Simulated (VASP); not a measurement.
# AlTlTeO2 (R3m) in VASP: further runs

AlTlTeO2 is run at these levels: PBE+D3(BJ); tasks: single point.

All numbers are computed with VASP 6.6.1; they aren't measurements. Logs are shortened: lines on timing, memory, paths and dates and some standing lists are left out, and cuts for length are marked.

## 1. The cell of the first run

It takes space group R3m (No. 160, trigonal). Conventional cell: a = 3.179 Å, b = 3.179 Å, c = 28.856 Å, α = 90.00°, β = 90.00°, γ = 120.00°. Al (site symmetry 3m) has 3 O at 1.91 Å within 2.5 Å. Tl (site symmetry 3m) has 3 O at 2.33 Å and 6 Tl at 3.18 Å within 3.2 Å. Te (site symmetry 3m) has 6 O at 2.77 to 3.49 Å and 3 Al at 3.07 Å and 6 Te at 3.18 Å within 3.7 Å. O (site symmetry 3m) has 3 Tl at 2.33 Å and 3 Te at 2.77 Å and 6 O at 3.18 Å within 3.2 Å. Within 2.5 Å of O (site symmetry 3m) lie 3 Al at 1.91 Å.

## 2. Single point, PBE+D3(BJ)

File INCAR:

```
  PREC = Accurate
  ENCUT = 520
  EDIFF = 1E-6
  ISMEAR = 0
  SIGMA = 0.1
  LREAL = False
  LASPH = True
  NELM = 60
  ALGO = Normal
  ISIF = 2
  LWAVE = False
  LCHARG = True
  GGA = PE
  IVDW = 12
  LELF = True
  LVHAR = True
  NBANDS = 25
```

File KPOINTS:

```
regular mesh
0
Gamma
  6 6 6
```

File POSCAR:

```
AlTlTeO2
1.0
    1.5896150022      0.9177646515      9.6185626263
   -1.5896150022      0.9177646515      9.6185626263
    0.0000000000     -1.8355292967      9.6185626270
Al Tl Te O
1 1 1 2
Direct
    0.1761956714      0.1761956714      0.1761956714
    0.3026403406      0.3026403406      0.3026403406
    0.7576222904      0.7576222904      0.7576222904
    0.0190256413      0.0190256413      0.0190256413
    0.5272582164      0.5272582164      0.5272582164
```

Potentials or basis: VASP PAW PBE potentials, release 64 (Al, Tl_d, Te, O).

Started as:

```
> cat potpaw_PBE.64/Al/POTCAR potpaw_PBE.64/Tl_d/POTCAR potpaw_PBE.64/Te/POTCAR potpaw_PBE.64/O/POTCAR > POTCAR
> mpirun -np 1 vasp_std > vasp.out
```

OUTCAR:

```text
PREC = Accurate
   ENCUT = 520
   EDIFF = 1E-6
   ISMEAR = 0
   LREAL = False
   LASPH = True
   NELM = 60
   ISIF = 2
   GGA = PE
   IVDW = 12
 IVDW          = 12

 ion  position               nearest neighbor table
   1  0.176  0.176  0.176-   5 1.91   5 1.91   5 1.91   3 3.07   3 3.07   3 3.07   2 3.65
   2  0.303  0.303  0.303-   4 2.33   4 2.33   4 2.33   1 3.65
   3  0.758  0.758  0.758-   4 2.77   4 2.77   4 2.77   1 3.07   1 3.07   1 3.07
   4  0.019  0.019  0.019-   2 2.33   2 2.33   2 2.33   3 2.77   3 2.77   3 2.77
   5  0.527  0.527  0.527-   1 1.91   1 1.91   1 1.91

  LATTYP: Found a trigonal (rhomboedric) cell.
 ALAT       =     9.7921353548
 COS(alpha) =     0.9472941180

  Lattice vectors:

 A1 = (   1.5896150022,   0.9177646515,   9.6185626263)
 A2 = (  -1.5896150022,   0.9177646515,   9.6185626263)
 A3 = (   0.0000000000,  -1.8355292967,   9.6185626270)

Analysis of symmetry for initial positions (statically):
=====================================================================
 Subroutine PRICEL returns:
 Original cell was already a primitive cell.

 Routine SETGRP: Setting up the symmetry group for a
 trigonal (rhombohedral) supercell.

 Subroutine GETGRP returns: Found  6 space group operations
 (whereof  6 operations were pure point group operations)
 out of a pool of 12 trial point group operations.

The static configuration has the point symmetry C_3v.

Analysis of symmetry for dynamics (positions and initial velocities):
=====================================================================
 Subroutine PRICEL returns:
 Original cell was already a primitive cell.

 Routine SETGRP: Setting up the symmetry group for a
 trigonal (rhombohedral) supercell.

 Subroutine GETGRP returns: Found  6 space group operations
 (whereof  6 operations were pure point group operations)
 out of a pool of 12 trial point group operations.

The dynamic configuration has the point symmetry C_3v.

 Subroutine INISYM returns: Found  6 space group operations
 (whereof  6 operations are pure point group operations),
 and found     1 'primitive' translations

----------------------------------------------------------------------------------------

                                     Primitive cell

  volume of cell :      84.1947

  direct lattice vectors                    reciprocal lattice vectors
     1.589615002  0.917764651  9.618562626     0.314541571  0.181600661  0.034655213
    -1.589615002  0.917764651  9.618562626    -0.314541571  0.181600661  0.034655213
     0.000000000 -1.835529297  9.618562627     0.000000000 -0.363201321  0.034655213

  length of vectors
     9.792135355  9.792135355  9.792135355     0.364850906  0.364850906  0.364850906

  position of ions in fractional coordinates (direct lattice)
     0.176195671  0.176195671  0.176195671
     0.302640341  0.302640341  0.302640341
     0.757622290  0.757622290  0.757622290
     0.019025641  0.019025641  0.019025641
     0.527258216  0.527258216  0.527258216

  ion indices of the primitive-cell ions
   primitive index   ion index
                 1           1
                 2           2
                 3           3
                 4           4
                 5           5

----------------------------------------------------------------------------------------

 KPOINTS: regular mesh

Automatic generation of k-mesh.
 Grid dimensions read from file:
 generate k-points for:    6    6    6

 Generating k-lattice:

  Cartesian coordinates                     Fractional coordinates (reciprocal lattice)
     0.052423595  0.030266777  0.005775869     0.166666667  0.000000000 -0.000000000
    -0.052423595  0.030266777  0.005775869     0.000000000  0.166666667 -0.000000000
     0.000000000 -0.060533554  0.005775869    -0.000000000 -0.000000000  0.166666667

  Length of vectors
     0.060808484  0.060808484  0.060808484

  Shift w.r.t. Gamma in fractional coordinates (k-lattice)
     0.000000000  0.000000000  0.000000000

 Subroutine IBZKPT returns following result:
 ===========================================

 Found     32 irreducible k-points:

 Following reciprocal coordinates:
            Coordinates               Weight
  0.000000  0.000000  0.000000      1.000000
  0.166667  0.000000  0.000000      6.000000
  0.333333  0.000000  0.000000      6.000000
  0.500000 -0.000000 -0.000000      3.000000
  0.166667  0.166667  0.000000      6.000000
  0.333333  0.166667  0.000000     12.000000
[... 16 lines left out ...]
  0.500000  0.500000  0.166667      6.000000
 -0.333333  0.500000  0.166667     12.000000
 [... further k-points ...]
   k-points           NKPTS =     32   k-points in BZ     NKDIM =     32   number of bands    NBANDS=     25
   number of dos      NEDOS =    301   number of ions     NIONS =      5
   total plane-waves  NPLWV = 512000
   dimension x,y,z NGX =    80 NGY =   80 NGZ =   80
   dimension x,y,z NGXF=   160 NGYF=  160 NGZF=  160
   ions per type =               1   1   1   2
   NGX,Y,Z   is equivalent  to a cutoff of  13.58, 13.58, 13.58 a.u.
   NGXF,Y,Z  is equivalent  to a cutoff of  27.16, 27.16, 27.16 a.u.
 SYSTEM =  unknown system
   PREC   = accura    normal or accurate (medium, high low for compatibility)
   ISTART =      0    job   : 0-new  1-cont  2-samecut
   ICHARG =      2    charge: 1-file 2-atom 10-const
   ISPIN  =      1    spin polarized calculation?
   LNONCOLLINEAR =      F non collinear calculations
   LSORBIT =      F    spin-orbit coupling
   LASPH  =      T    aspherical Exc in radial PAW
   ENCUT  =  520.0 eV  38.22 Ry    6.18 a.u.  18.21 18.21 18.21*2*pi/ulx,y,z
   NELM   =     60;   NELMIN=  2; NELMDL= -5     # of ELM steps
   EDIFF  = 0.1E-05   stopping-criterion for ELM
   LREAL  =      F    real-space projection
   EDIFFG = 0.1E-04   stopping-criterion for IOM
   NSW    =      0    number of steps for IOM
   IBRION =     -1    ionic relax: 0-MD 1-quasi-New 2-CG
   NFREE  =      0    steps in history (QN), initial steepest desc. (CG)
   ISIF   =      2    stress and relaxation
   ISYM   =      2    0-nonsym 1-usesym 2-fastsym
   POTIM  = 0.5000    time-step for ionic-motion
   TEBEG  =    0.0;   TEEND  =   0.0 temperature during run
   PSTRESS=    0.0 pullay stress
   NELECT =      34.0000    total number of electrons
   NUPDOWN=      -1.0000    fix difference up-down
   EMIN   =  10.00;   EMAX   =-10.00  energy-range for DOS
   EFERMI =   0.00;   METHOD = LEGACY
   ISMEAR =     0;   SIGMA  =   0.10  broadening in eV -4-tet -1-fermi 0-gaus
   EFERMI_NEDOS =   21; number of points for ismear=-14 and -15
   IALGO  =     38    algorithm
   IMIX   =      4    mixing-type and parameters
     AMIX     =   0.40;   BMIX     =  1.00
     AMIX_MAG =   1.60;   BMIX_MAG =  1.00
  volume/ion in A,a.u.               =      16.84       113.63
  Fermi-wavevector in a.u.,A,eV,Ry     =   1.210058  2.286678 19.922204  1.464241
  Thomas-Fermi vector in A             =   2.345617
   LORBIT       =      0    0 simple, 1 ext, 2 COOP (PROOUT), +10 PAW based schemes
   GGA     = PE    functional components
   LHFCALC =     F    Hartree Fock is set to
   AEXX    =    0.0000 exact exchange contribution
   IVDW    =    12    specifies the selected vdW correction
   LEPSILON=     F    determine dielectric tensor
   LRPA    =     F    only Hartree local field effects (RPA)
 non-spin polarized calculation
 Gauss-broadening in eV      SIGMA  =   0.10
  energy-cutoff  :      520.00
  volume of cell :       84.19
 maximum number of plane-waves:      2292
 NGX is ok and might be reduce to    80

 number of electron      34.0000000 magnetization

 Free energy of the ion-electron system (eV)
  ---------------------------------------------------
  ext. energy  EPLUGINS =         0.00000000
  ---------------------------------------------------
  free energy    TOTEN  =       -23.28558743 eV

  energy without entropy =      -23.27067612  energy(sigma->0) =      -23.27813177

 E-fermi :   7.0833     XC(G=0): -10.4497

 val. band max:        7.0714138212   @ k =  -0.1667   0.3333   0.1667
 cond. band min:       7.1204282079   @ k =  -0.3333  -0.3333   0.1667
 fundamental gap:      0.0490143867
 Fermi energy:         7.0833186228

 k-point     1 :       0.0000    0.0000    0.0000
  band No.  band energies     occupation
      1     -13.4478      2.00000
      2     -10.5643      2.00000
      3      -6.7171      2.00000
      4      -3.9055      2.00000
      5      -3.6703      2.00000
      6      -3.6703      2.00000
[... 17 lines left out ...]
     24      16.1039      0.00000
     25      16.7114      0.00000

 k-point     2 :       0.1667    0.0000    0.0000
  band No.  band energies     occupation
      1     -13.3013      2.00000
      2     -10.4172      2.00000
      3      -6.2444      2.00000
      4      -3.8143      2.00000
      5      -3.5990      2.00000
      6      -3.4720      2.00000
[... 17 lines left out ...]
     24      15.8658      0.00000
     25      16.3544      0.00000

 k-point     3 :       0.3333    0.0000    0.0000
  band No.  band energies     occupation
      1     -12.9884      2.00000
      2     -10.1242      2.00000
      3      -4.9249      2.00000
      4      -3.9415      2.00000
      5      -3.3044      2.00000
      6      -3.2079      2.00000
[... 17 lines left out ...]
     24      14.6384      0.00000
     25      15.9454      0.00000

 k-point     4 :       0.5000   -0.0000   -0.0000
  band No.  band energies     occupation
      1     -12.8200      2.00000
      2      -9.9793      2.00000
      3      -4.0798      2.00000
      4      -3.6254      2.00000
      5      -3.3453      2.00000
      6      -3.2384      2.00000
[... 17 lines left out ...]
     24      13.9492      0.00000
     25      15.6548      0.00000

 k-point     5 :       0.1667    0.1667    0.0000
  band No.  band energies     occupation
      1     -13.3014      2.00000
      2     -10.4173      2.00000
      3      -6.2440      2.00000
      4      -3.8145      2.00000
      5      -3.5989      2.00000
      6      -3.4720      2.00000
[... 17 lines left out ...]
     24      15.8668      0.00000
     25      16.4637      0.00000

 k-point     6 :       0.3333    0.1667    0.0000
  band No.  band energies     occupation
      1     -13.0701      2.00000
      2     -10.1975      2.00000
      3      -5.3359      2.00000
      4      -3.7226      2.00000
      5      -3.5453      2.00000
      6      -3.2972      2.00000
[... 17 lines left out ...]
     24      14.7471      0.00000
     25      15.5801      0.00000
[... 393 lines left out ...]
 k-point    21 :      -0.3333    0.3333    0.1667
  band No.  band energies     occupation
      1     -12.8233      2.00000
      2      -9.9803      2.00000
      3      -3.9375      2.00000
      4      -3.6951      2.00000
      5      -3.4274      2.00000
      6      -3.1922      2.00000
[... 17 lines left out ...]
     24      13.7329      0.00000
     25      15.6699      0.00000

 k-point    22 :      -0.1667    0.3333    0.1667
  band No.  band energies     occupation
      1     -12.8233      2.00000
      2      -9.9804      2.00000
      3      -3.9373      2.00000
      4      -3.6996      2.00000
      5      -3.4254      2.00000
      6      -3.1871      2.00000
[... 17 lines left out ...]
     24      13.7548      0.00000
     25      15.2511      0.00000

 k-point    23 :       0.5000    0.5000    0.1667
  band No.  band energies     occupation
      1     -12.9884      2.00000
      2     -10.1243      2.00000
      3      -4.9248      2.00000
      4      -3.9417      2.00000
      5      -3.3062      2.00000
      6      -3.2079      2.00000
[... 17 lines left out ...]
     24      14.4043      0.00000
     25      15.6515      0.00000

 k-point    24 :      -0.3333    0.5000    0.1667
  band No.  band energies     occupation
      1     -12.8233      2.00000
      2      -9.9803      2.00000
      3      -3.9379      2.00000
      4      -3.6949      2.00000
      5      -3.4282      2.00000
      6      -3.1913      2.00000
[... 17 lines left out ...]
     24      13.7456      0.00000
     25      15.8254      0.00000

 [... further k-points ...]

------------------------ aborting loop because EDIFF is reached ----------------------------------------

 Edisp (eV)   -1.44181

 E8    (eV) :    -0.6391

  FORCE on cell =-STRESS in cart. coord.  units (eV):
  Direction    XX          YY          ZZ          XY          YZ          ZX
  --------------------------------------------------------------------------------------
  -------------------------------------------------------------------------------------
  Total      -0.08044    -0.08044    -0.07238     0.00000     0.00000     0.00000
  in kB      -1.53081    -1.53081    -1.37738     0.00000     0.00000     0.00000
  external pressure =       -1.48 kB  Pullay stress =        0.00 kB

 VOLUME and BASIS-vectors are now :
 -----------------------------------------------------------------------------
  energy-cutoff  :      520.00
  volume of cell :       84.19
      direct lattice vectors                 reciprocal lattice vectors
     1.589615002  0.917764651  9.618562626     0.314541571  0.181600661  0.034655213
    -1.589615002  0.917764651  9.618562626    -0.314541571  0.181600661  0.034655213
     0.000000000 -1.835529297  9.618562627     0.000000000 -0.363201321  0.034655213

 POSITION                                       TOTAL-FORCE (eV/Angst)
 -----------------------------------------------------------------------------------
      0.00000      0.00000      5.08425         0.000000     -0.000000     -0.000318
      0.00000      0.00000      8.73290         0.000000     -0.000000     -0.007886
      0.00000      0.00000     21.86171         0.000000     -0.000000     -0.058531
      0.00000      0.00000      0.54900         0.000000      0.000000      0.033439
      0.00000      0.00000     15.21440         0.000000      0.000000      0.033296
 -----------------------------------------------------------------------------------
    total drift:                               -0.000000      0.000000     -0.000810

  FREE ENERGIE OF THE ION-ELECTRON SYSTEM (eV)
  ---------------------------------------------------
  free  energy   TOTEN  =       -24.7274014771 eV

  energy  without entropy=      -24.7124901700  energy(sigma->0) =      -24.71994582
```

Wall time 26 min (1 thread of Oxide Virtual Turin-like, shared host); peak memory 0.95 GiB.

What came out:

```
Free energy                : -24.7274 eV
Pressure                   : -0.1 GPa
Largest force              : 0.059 eV/Å
Band gap on the k mesh     : zero (bands 17 and 18 overlap by 1.68 eV)
Dispersion energy per atom : -0.288 eV
```

Forces on the atoms (eV/Å):
```
Al   0.000  0.000  0.000
Tl   0.000  0.000 -0.008
Te   0.000  0.000 -0.059
O    0.000  0.000  0.033
O    0.000  0.000  0.033
```

Caveat: the k points lie up to 0.38 Å⁻¹ apart, too coarse for converged energies and pressures of a metal; spin-orbit coupling is left out, which moves the levels of the heavy elements.

(Part 1 of 2 ends here.)

The gap in the log of VASP goes by the Fermi energy; the results here count the filled bands.